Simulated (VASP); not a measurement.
Set up this calculation in VASP 6.6.1, as the native input.

```yaml
Task: single point
Functional: PBE
Potentials_or_basis: VASP PAW PBE potentials, release 64 (Ba_sv, Ca_sv, S)
Cutoff: 500 eV
k_mesh: 6 × 6 × 6
Occupations: gaussian, width 0.01 eV
Spin: no spin polarisation
Dipole_correction: no
Further_INCAR_settings: ALGO = Normal; EDIFF = 1e-06; NBANDS = 24
```

The structure of BaCaS2 lies in POSCAR:

```
BaCaS2
1.0
    2.1426216419      1.2370431817      7.0425444304
   -2.1426216419      1.2370431817      7.0425444304
    0.0000000000     -2.4740863635      7.0425444304
Ba Ca S
1 1 2
Direct
    0.0000000000      0.0000000000      0.0000000000
    0.5000000000      0.5000000000      0.5000000000
    0.7588247825      0.7588247825      0.7588247825
    0.2411752175      0.2411752175      0.2411752175
```

The input as run:

INCAR

```
  ALGO = Normal
  EDIFF = 1E-6
  ENCUT = 500
  GGA = PE
  GGA_COMPAT = False
  ISIF = 2
  ISMEAR = 0
  LASPH = True
  LCHARG = False
  LREAL = False
  LWAVE = False
  NBANDS = 24
  NELM = 120
  PREC = Accurate
  SIGMA = 0.01
```

KPOINTS

```
k-points
0
Gamma
  6 6 6
```

Potentials or basis: VASP PAW PBE potentials, release 64 (Ba_sv, Ca_sv, S).

Run with:

```bash
$ cat potpaw_PBE.64/Ba_sv/POTCAR potpaw_PBE.64/Ca_sv/POTCAR potpaw_PBE.64/S/POTCAR > POTCAR
$ mpirun -np 1 vasp_std > vasp.out
```

Results of the run:

The pressure is 0.5 GPa and the largest force is 0.066 eV/Å. The band gap on the k mesh is 2.06 eV (least direct gap 2.52 eV).

Caveat: spin-orbit coupling is left out, which moves the levels of the heavy elements.

Run time: 8 min on 1 thread of Intel Xeon 8481C, on a shared host, peak memory 0.44 GiB.
